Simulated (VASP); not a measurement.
# Si31C32 (a cell with a defect) in VASP: notebook

Si31C32 (a cell with a defect) is run at these levels: PBEsol; tasks: single point, relaxation of the atoms.

Program: VASP 6.6.1. These are calculated values, not measurements. Logs are shortened: lines on timing, memory, paths and dates and some standing lists are left out, and cuts for length are marked.

## 1. The cell of the first run

The cell holds a defect, 63 atoms: a = 8.714 Å, b = 8.714 Å, c = 8.714 Å, α = 90.00°, β = 90.00°, γ = 90.00°.

## 2. Single point, PBEsol, collinear spin

File INCAR:

```
SYSTEM = Si31C32
PREC = Accurate ; ENCUT = 520
EDIFF = 1E-6 ; ISMEAR = -1
SIGMA = 0.05 ; LREAL = Auto
LASPH = .TRUE. ; NELM = 200
ALGO = Normal ; ISIF = 2
LWAVE = .FALSE. ; LCHARG = .FALSE.
ISPIN = 2 ; MAGMOM = 0 0 0 0 0 0 0 0 0 0 0 0 0 0 0 0 0 0 0 0 0 0 0 0 0 0 0 0 0 0 0 0 0 0 0 0 0 0 0.25 0 0.25 0 0 0 0 0 0 0 0 0.25 0 0 0 0 0 0 0 0 0 0.25 0 0 0
LORBIT = 11 ; GGA = PS
NELECT = 253.0 ; ISYM = -1
NBANDS = 167 ; GGA_COMPAT = .FALSE.
```

File KPOINTS:

```
explicit points
1
Reciprocal
  0.25000000   0.25000000   0.25000000 1
```

File POSCAR:

```
Si31C32
1.0
    8.7137060000      0.0000000000      0.0000000000
    0.0000000000      8.7137060000      0.0000000000
    0.0000000000      0.0000000000      8.7137060000
Si C
31 32
Direct
    0.0001190000      0.9997210000      0.0002960000
    0.9998580000      0.9995070000      0.5006290000
    0.9998840000      0.5000450000      0.0000780000
    0.0003000000      0.4996710000      0.5003050000
    0.5004620000      0.9995010000      0.0000070000
    0.5000730000      0.9999430000      0.5002820000
    0.5000570000      0.4996850000      0.0005380000
    0.2503330000      0.2499330000      0.0000610000
    0.2511790000      0.2508280000      0.5004890000
    0.2498210000      0.7495520000      0.0008200000
    0.2514600000      0.7484080000      0.5009130000
    0.7499390000      0.2494720000      0.0008050000
    0.7487860000      0.2510830000      0.5009140000
    0.7498870000      0.7495180000      0.9995790000
    0.7493780000      0.7489970000      0.4990020000
    0.2503130000      0.9994990000      0.2504860000
    0.2498400000      0.0002550000      0.7501310000
    0.2511580000      0.4999290000      0.2513960000
    0.2514950000      0.5002960000      0.7490180000
    0.7499370000      0.0002600000      0.2499970000
    0.7498980000      0.9989900000      0.7501110000
    0.7487680000      0.5003200000      0.2516950000
    0.7494110000      0.4983760000      0.7495830000
    0.9998280000      0.2499780000      0.2504990000
    0.0006250000      0.2494820000      0.7501290000
    0.0006210000      0.7495200000      0.2500090000
    0.9993980000      0.7495550000      0.7501310000
    0.5003100000      0.2507820000      0.2513620000
    0.5006800000      0.2511320000      0.7489770000
    0.5006440000      0.7484360000      0.2516960000
    0.4987770000      0.7489500000      0.7495720000
    0.1253210000      0.1249600000      0.1254990000
    0.1244540000      0.1241070000      0.6250580000
    0.1244370000      0.6244990000      0.1246490000
    0.1249630000      0.6253510000      0.6259320000
    0.6248980000      0.1240810000      0.1245960000
    0.6257010000      0.1246060000      0.6259100000
    0.6257100000      0.6253620000      0.1251560000
    0.6363620000      0.6359300000      0.6365220000
    0.3751220000      0.3747580000      0.1252670000
    0.3658290000      0.3654800000      0.6353520000
    0.3753730000      0.8756250000      0.1247330000
    0.3748590000      0.8756020000      0.6258460000
    0.8759420000      0.3750440000      0.1247610000
    0.8759660000      0.3744670000      0.6258350000
    0.8752480000      0.8748460000      0.1251700000
    0.8754230000      0.8750640000      0.6251490000
    0.3751440000      0.1247370000      0.3753050000
    0.3754240000      0.1242190000      0.8761020000
    0.3657880000      0.6348200000      0.3660050000
    0.3748330000      0.6252530000      0.8761790000
    0.8759570000      0.1242270000      0.3755530000
    0.8752570000      0.1246140000      0.8753990000
    0.8759740000      0.6252380000      0.3750560000
    0.8754470000      0.6245690000      0.8756080000
    0.1250500000      0.3747900000      0.3753000000
    0.1246000000      0.3750200000      0.8761570000
    0.1245700000      0.8755890000      0.3755970000
    0.1250210000      0.8748680000      0.8754350000
    0.6352210000      0.3653710000      0.3659540000
    0.6256410000      0.3744850000      0.8761510000
    0.6256140000      0.8756340000      0.3750200000
    0.6249570000      0.8750250000      0.8755950000
```

Potentials or basis: VASP PAW PBE potentials, release 64 (Si, C).

Launch:

```sh
$ cat potpaw_PBE.64/Si/POTCAR potpaw_PBE.64/C/POTCAR > POTCAR
$ mpirun -np 1 vasp_std > vasp.out
```

OUTCAR:

```text
SYSTEM = Si31C32
   PREC = Accurate
   ENCUT = 520
   EDIFF = 1E-6
   ISMEAR = -1
   LREAL = Auto
   LASPH = .TRUE.
   NELM = 200
   ISIF = 2
   ISPIN = 2
   LORBIT = 11
   GGA = PS
   NELECT = 253.0
   ISYM = -1

 ion  position               nearest neighbor table
   1  0.000  1.000  0.000-  59 1.88  46 1.88  53 1.88  32 1.89  10 3.08  20 3.08  17 3.08  26 3.08
                            25 3.08  12 3.08  27 3.08  16 3.08  21 3.08   8 3.08  14 3.08  24 3.08
   2  1.000  1.000  0.501-  47 1.88  33 1.88  58 1.88  52 1.88  21 3.08  27 3.08  25 3.08  17 3.08
                            20 3.08  16 3.08  24 3.08  26 3.08  15 3.09   9 3.10  13 3.10  11 3.10
   3  1.000  0.500  0.000-  55 1.88  34 1.88  44 1.88  57 1.88  26 3.08  10 3.08  27 3.08  14 3.08
                            24 3.08  25 3.08  12 3.08   8 3.08  23 3.09  18 3.10  19 3.10  22 3.10
   4  0.000  0.500  0.500-  56 1.88  45 1.89  54 1.89  35 1.89  24 3.08  27 3.08   9 3.08  18 3.08
                            11 3.08  19 3.08  25 3.08  13 3.08  26 3.08  22 3.08  23 3.08  15 3.08
   5  0.500  1.000  0.000-  63 1.88  36 1.88  49 1.88  42 1.88  21 3.08  14 3.08  12 3.08  20 3.08
                            17 3.08   8 3.08  10 3.08  16 3.08  31 3.09  28 3.10  29 3.10  30 3.10
   6  0.500  1.000  0.500-  48 1.89  62 1.89  43 1.89  37 1.89  16 3.08  21 3.08  28 3.08   9 3.08
                            13 3.08  29 3.08  17 3.08  30 3.08  20 3.08  11 3.08  15 3.08  31 3.08
   7  0.500  0.500  0.001-  40 1.88  51 1.89  61 1.89  38 1.89   8 3.08  14 3.08  28 3.08  18 3.08
                            22 3.08  30 3.08  19 3.08  12 3.08  10 3.08  29 3.08  31 3.08  23 3.08
   8  0.250  0.250  0.000-  57 1.89  49 1.89  40 1.89  32 1.89   7 3.08  17 3.08  25 3.08   1 3.08
                             5 3.08   3 3.08  16 3.09  24 3.09  28 3.09  18 3.09  19 3.09  29 3.09
   9  0.251  0.251  0.500-  41 1.84  48 1.89  56 1.89  33 1.90  29 3.07  19 3.07  18 3.07  28 3.07
[... 63 lines left out ...]
  50  0.366  0.635  0.366-  30 1.83  11 1.83  18 1.84
  51  0.375  0.625  0.876-  10 1.88  31 1.88   7 1.89  19 1.89
  52  0.876  0.124  0.376-   2 1.88  24 1.88  20 1.89  13 1.91
  53  0.875  0.125  0.875-   1 1.88  25 1.89  12 1.89  21 1.89
  54  0.876  0.625  0.375-  26 1.88  15 1.88   4 1.89  22 1.89
  55  0.875  0.625  0.876-   3 1.88  27 1.88  14 1.88  23 1.90
  56  0.125  0.375  0.375-   4 1.88  24 1.89  18 1.89   9 1.89
  57  0.125  0.375  0.876-   3 1.88   8 1.89  25 1.89  19 1.91
  58  0.125  0.876  0.376-   2 1.88  16 1.89  26 1.89  11 1.91
  59  0.125  0.875  0.875-   1 1.88  10 1.89  17 1.89  27 1.89
  60  0.635  0.365  0.366-  22 1.83  13 1.83  28 1.84
  61  0.626  0.374  0.876-  12 1.88  23 1.88   7 1.89  29 1.89
  62  0.626  0.876  0.375-  20 1.88  15 1.88   6 1.89  30 1.89
  63  0.625  0.875  0.876-   5 1.88  21 1.88  14 1.88  31 1.90

IMPORTANT INFORMATION: All symmetrisations will be switched off!
NOSYMM: (Re-)initialisation of all symmetry stuff for point group C_1.

----------------------------------------------------------------------------------------

                                     Primitive cell

  volume of cell :     661.6201

  direct lattice vectors                    reciprocal lattice vectors
     8.713706000  0.000000000  0.000000000     0.114761733  0.000000000  0.000000000
[... 225 lines left out ...]
      1      -7.3904      1.00000
      2      -6.6270      1.00000
      3      -6.6265      1.00000
      4      -6.4913      1.00000
      5      -5.8592      1.00000
      6      -5.8587      1.00000
[... 130 lines left out ...]
    137      11.9809      0.00000
    138      12.0492      0.00000
 Fermi energy:         8.5366958952

 spin component 2

 k-point     1 :       0.2500    0.2500    0.2500
  band No.  band energies     occupation
      1      -7.3535      1.00000
      2      -6.5912      1.00000
      3      -6.5906      1.00000
      4      -6.4435      1.00000
      5      -5.8228      1.00000
      6      -5.8223      1.00000
[... 130 lines left out ...]
    137      12.0087      0.00000
    138      12.0777      0.00000
 [bands above 138 left out]

------------------------ aborting loop because EDIFF is reached ----------------------------------------

  FORCE on cell =-STRESS in cart. coord.  units (eV):
  Direction    XX          YY          ZZ          XY          YZ          ZX
  --------------------------------------------------------------------------------------
  -------------------------------------------------------------------------------------
  Total       15.0559846     15.0554187     15.0482395     -3.5099595     -3.5450264     -3.5701490
  in kB       36.4595274     36.4581571     36.4407721     -8.4997076     -8.5846255     -8.6454621
  external PRESSURE =      36.4528189 kB  Pullay stress =       0.0000000 kB

 VOLUME and BASIS-vectors are now :
 -----------------------------------------------------------------------------
  energy-cutoff  :      520.00
  volume of cell :      661.62
      direct lattice vectors                 reciprocal lattice vectors
     8.713706000  0.000000000  0.000000000     0.114761733  0.000000000  0.000000000
     0.000000000  8.713706000  0.000000000     0.000000000  0.114761733  0.000000000
     0.000000000  0.000000000  8.713706000     0.000000000  0.000000000  0.114761733

 POSITION                                       TOTAL-FORCE (eV/Angst)
 -----------------------------------------------------------------------------------
      0.00104      8.71127      0.00258        -0.002885      0.001515     -0.002616
      8.71247      8.70941      4.36233         0.002303      0.003230      0.003156
      8.71270      4.35725      0.00068        -0.000762      0.010291     -0.004064
      0.00261      4.35399      4.35951        -0.000273      0.008555     -0.004934
      4.36088      8.70936      0.00006         0.002997      0.000903      0.004109
      4.35749      8.71321      4.35931        -0.002115      0.000422     -0.003994
[... 55 lines left out ...]
      5.45142      7.63002      3.26781         0.005055     -0.010824      0.001508
      5.44569      7.62471      7.62968        -0.005849     -0.003471      0.000917
 -----------------------------------------------------------------------------------
    total drift:                                0.004250      0.015183     -0.002358

  FREE ENERGIE OF THE ION-ELECTRON SYSTEM (eV)
  ---------------------------------------------------
  free  energy   TOTEN  =      -487.1609385530 eV

  energy  without entropy=     -487.1554311987  energy(sigma->0) =     -487.15818488

 total charge

# of ion       s       p       d       tot
------------------------------------------
    1        0.710   0.979   0.000   1.690
    2        0.713   0.987   0.000   1.700
    3        0.713   0.988   0.000   1.701
    4        0.710   0.976   0.000   1.686
    5        0.713   0.988   0.000   1.700
    6        0.710   0.976   0.000   1.686
[... 55 lines left out ...]
   62        0.834   1.705   0.000   2.538
   63        0.834   1.703   0.000   2.538
--------------------------------------------------
tot         48.830  84.526   0.000 133.356

 magnetization (x)

# of ion       s       p       d       tot
------------------------------------------
    1       -0.000  -0.000   0.000  -0.000
    2        0.002   0.009   0.000   0.011
    3        0.002   0.009   0.000   0.011
    4       -0.000   0.000   0.000  -0.000
    5        0.002   0.009   0.000   0.011
    6       -0.000   0.000   0.000  -0.000
[... 55 lines left out ...]
   62        0.000   0.003   0.000   0.003
   63        0.004   0.017   0.000   0.021
--------------------------------------------------
tot          0.114   1.382   0.000   1.496
```

It took 5.8 min on 1 thread of Intel Xeon Platinum 8488C (Sapphire Rapids), shared host; peak memory 0.96 GiB.

Results:

```yaml
Free_energy: -487.1609 eV
Largest_force: 0.033 eV/Å
Net_moment: 2.98 μB per cell
Site_moments: Si -0.00, +0.01, -0.01 (each value once); C +0.00, +0.02, +0.33, +0.29, +0.03 (each value once) μB
Valence_electrons_inside_the_program's_atomic_spheres: Si 1.69, 1.70 (each value once); C 2.53, 2.54, 2.47 (each value once)
```

Forces on the atoms (eV/Å):
```
Si  -0.003  0.002 -0.003
Si   0.002  0.003  0.003
Si  -0.001  0.010 -0.004
Si   0.000  0.009 -0.005
Si   0.003  0.001  0.004
Si  -0.002  0.000 -0.004
Si   0.004  0.004 -0.008
Si   0.011  0.009 -0.007
Si   0.012  0.012 -0.003
Si   0.012 -0.010  0.001
Si   0.015 -0.010  0.001
Si  -0.009  0.008 -0.003
Si  -0.012  0.015 -0.004
Si  -0.006 -0.010 -0.003
Si  -0.018 -0.015  0.001
Si   0.009 -0.002  0.016
Si   0.010  0.001 -0.014
Si   0.014  0.000  0.008
Si   0.010  0.008 -0.017
Si  -0.010 -0.004  0.012
Si  -0.010  0.003 -0.015
Si  -0.009  0.006  0.009
Si  -0.023  0.016 -0.019
Si   0.003  0.007  0.008
Si   0.002  0.005 -0.010
Si  -0.002 -0.005  0.018
Si  -0.003 -0.014 -0.015
Si  -0.001  0.011  0.007
Si   0.006  0.013 -0.015
Si   0.010 -0.010  0.007
Si   0.010 -0.015 -0.020
C   -0.001  0.000  0.004
C    0.014  0.008 -0.001
C    0.017 -0.002  0.010
C    0.000  0.003  0.005
C   -0.006  0.010  0.016
C    0.008 -0.002  0.009
C   -0.002  0.004  0.010
C   -0.011 -0.005 -0.004
C   -0.001 -0.005  0.008
C    0.011  0.006 -0.017
C    0.001 -0.018  0.014
C   -0.004 -0.009 -0.003
C   -0.013 -0.001  0.012
C   -0.003 -0.005  0.001
C   -0.001 -0.001  0.003
C   -0.002 -0.005 -0.004
C   -0.006 -0.007  0.003
C   -0.008  0.017 -0.007
C    0.011 -0.016  0.015
C   -0.001  0.000 -0.004
C   -0.015  0.011  0.002
C   -0.004  0.002  0.005
C   -0.008  0.001 -0.004
C   -0.012  0.003 -0.004
C    0.004 -0.008  0.005
C    0.011 -0.003 -0.011
C    0.016 -0.018 -0.006
C   -0.002  0.001  0.001
C   -0.017  0.011  0.019
C   -0.001 -0.004  0.001
C    0.005 -0.011  0.002
C   -0.006 -0.003  0.001
```

Caveat: the cell carries a net charge on a neutralising background, which shifts energy and pressure; the cell is charged against a uniform background, so pressure and absolute levels hang on convention; the PAW data sets were made with another functional, which shifts forces and pressure a little.

(Continued in part 2 of 2.)
